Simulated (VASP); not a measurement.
Input of a VASP 6.6.1 run:

The input INCAR:

```
SYSTEM = In2O
ALGO = Normal
EDIFF = 1E-7
EDIFFG = -0.01
ENCUT = 600
GGA = PE
GGA_COMPAT = .FALSE.
IBRION = 2
ISIF = 3
ISMEAR = 0
ISPIN = 2
KPAR = 4
LASPH = .TRUE.
LCHARG = .FALSE.
LORBIT = 11
LREAL = .FALSE.
LWAVE = .FALSE.
MAGMOM = 0 0 0 0 0.53 0.53
NELM = 200
NELMIN = 4
NSW = 100
PREC = Accurate
SIGMA = 0.1
```

KPOINTS

```
k-points
0
G
  8 8 8
  0 0 0
```

POSCAR

```
In2O
1.0
    0.0000000000      4.1421348478      4.1421348478
    4.1421348478      0.0000000000      4.1421348478
    4.1421348478      4.1421348478      0.0000000000
In O
4 2
Direct
    0.1250000000      0.1250000000      0.1250000000
    0.6250000000      0.1250000000      0.1250000000
    0.1250000000      0.1250000000      0.6250000000
    0.1250000000      0.6250000000      0.1250000000
    0.5000000000      0.5000000000      0.5000000000
    0.7500000000      0.7500000000      0.7500000000
```

Potentials or basis: VASP PAW PBE potentials, release 64 (In_d, O).

Command:

```bash
$ cat potpaw_PBE.64/In_d/POTCAR potpaw_PBE.64/O/POTCAR > POTCAR
$ mpirun -np 4 vasp_std > vasp.out
```

Question: Estimate the band gap on the k mesh.

Answer: Zero (filled and empty bands overlap).

Question: Predict the net moment.

Answer: 0.00 μB per cell.

Final structure:
```yaml
crystal:
  lattice:
    - [0.00000, 4.14213, 4.14213]
    - [4.14213, 0.00000, 4.14213]
    - [4.14213, 4.14213, 0.00000]
  atoms:
    - { symbol: In, position: [0.12500, 0.12500, 0.12500] }
    - { symbol: In, position: [0.62500, 0.12500, 0.12500] }
    - { symbol: In, position: [0.12500, 0.12500, 0.62500] }
    - { symbol: In, position: [0.12500, 0.62500, 0.12500] }
    - { symbol: O, position: [0.50000, 0.50000, 0.50000] }
    - { symbol: O, position: [0.75000, 0.75000, 0.75000] }
```

Caveat: the relaxation stopped at its first step, so nothing moved; spin-orbit coupling is left out, which moves the levels of the heavy elements.

The PBE cell relaxation behind this (6 atoms in its input) took 2.7 min (wall time) on 4 MPI ranks of Intel Xeon 6975P-C (Granite Rapids). The host was shared, so the time is rough.
